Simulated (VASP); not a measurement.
Input of a VASP 6.6.1 run:

INCAR

```
SYSTEM = MgNb2O4
PREC     = Accurate       ! precision mode
ENCUT    = 600            ! plane-wave cutoff, eV
EDIFF    = 1E-6           ! SCF threshold, eV
ISMEAR   = 0              ! smearing method
SIGMA    = 0.15           ! smearing width, eV
LREAL    = .FALSE.        ! projectors in reciprocal space
LASPH    = .TRUE.         ! aspherical terms in the spheres
NELM     = 120            ! most SCF steps
ALGO     = Normal         ! electronic algorithm
ISIF     = 2              ! what is computed and relaxed
LWAVE    = .FALSE.        ! write WAVECAR
LCHARG   = .TRUE.         ! write CHGCAR
GGA      = PE             ! functional
LELF     = .TRUE.         ! ELF
LVHAR    = .TRUE.       
NBANDS   = 35             ! bands
GGA_COMPAT= .FALSE.
```

File KPOINTS:

```
regular mesh
0
G
  3 3 2
  0 0 0
```

Contents of POSCAR:

```
MgNb2O4
1.0
    4.1227873407      0.0000000000      0.0000000000
   -2.0613936704      3.5704385715      0.0000000000
    0.0000000000      0.0000000000      6.1891946421
Mg Nb O
1 2 4
Direct
    0.6666666667      0.3333333333      0.5000000000
    0.3333333333      0.6666666667      0.5000000000
    0.3333333333      0.6666666667      0.0000000000
    0.6666666667      0.3333333333      0.8019231849
    0.6666666667      0.3333333333      0.1980768151
    0.0000000000      0.0000000000      0.1155110428
    0.0000000000      0.0000000000      0.8844889572
```

Potentials or basis: VASP PAW PBE potentials, release 64 (Mg, Nb_sv, O).

Run with:

```sh
$ cat potpaw_PBE.64/Mg/POTCAR potpaw_PBE.64/Nb_sv/POTCAR potpaw_PBE.64/O/POTCAR > POTCAR
$ mpirun -np 1 vasp_std > vasp.out
```

(1) Predict the largest force.

(2) Estimate the band gap on the k mesh.

(3) Estimate the pressure.

## Answers

(1) 0.302 eV/Å.

(2) zero (bands 26 and 27 overlap by 0.51 eV).

(3) -0.2 GPa.

Caveat: the k points lie up to 0.59 Å⁻¹ apart, too coarse for converged energies and pressures of a metal.

Timing: the PBE single point behind this (7 atoms in its input) took 38 s (wall time) on one MPI rank of Intel Xeon 8481C. The host was shared, so the time is rough.
